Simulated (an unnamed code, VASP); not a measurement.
## SiNi2: VASP beside the unnamed code

```
Si Ni
1.0
     3.86846    0.00000    0.00000
    -1.93423    3.35019    0.00000
     0.00000    0.00000    4.91699
Si Ni
2 4
Direct
  0.33333 0.66667 0.76360
  0.66667 0.33333 0.23640
  0.00000 0.00000 0.00000
  0.00000 0.00000 0.50000
  0.33333 0.66667 0.26525
  0.66667 0.33333 0.73475
```

Change from the starting cell: mode 4 (122.1 1/cm) frozen in, largest displacement +0.075 Å.

Alike in both runs: task single point; functional PBEsol; k mesh 12 × 12 × 10; occupations gaussian, width 0.15 eV; no spin polarisation.

|  | VASP | unnamed code |
| --- | --- | --- |
| version | VASP 6.6.1 | unnamed code |
| potentials or method | VASP PAW PBE potentials, release 64 (Si, Ni) | scalar-relativistic, plane waves, PAW |
| plane-wave cutoff (eV) | 520 | 420 |
| valence electrons in the cell | 48 | 80 |

|  | VASP | unnamed code | unnamed code less VASP |
| --- | --- | --- | --- |
| gap on the k mesh at the Fermi level (eV) | none | none | - |
| pressure (GPa) | 0.2 | -0.1 | -0.24 |
| traceless stress, the component that is largest in VASP (GPa) | -0.27 | -0.12 | +0.148 |
| rms of the force components (eV/Å) | 0.084 | 0.087 | +0.0030 |

VASP's potentials were made for PBE, not for PBEsol. Atom by atom the forces differ by 0.003 eV/Å (rms over components). A gap of «none» marks a metal or a gap that the smearing closes. VASP's potentials hold 48 valence electrons a cell and the unnamed code's 80, so a difference there can come from the potentials and not from the codes.

Run times:

- unnamed code: 23 s of wall time on 2 threads of an Intel Xeon at 2.5 GHz (Skylake/Cascade Lake), started by `dft run input.yaml --threads 2 --pin off --max-ram 5120MiB --backend cpu --events-out ev --progress --plain --runs-dir out`.

Each run was timed once on a shared host, so it is rough. A time includes anything else that the run computed. The unnamed code was a development build. These times show the scale of the cost.
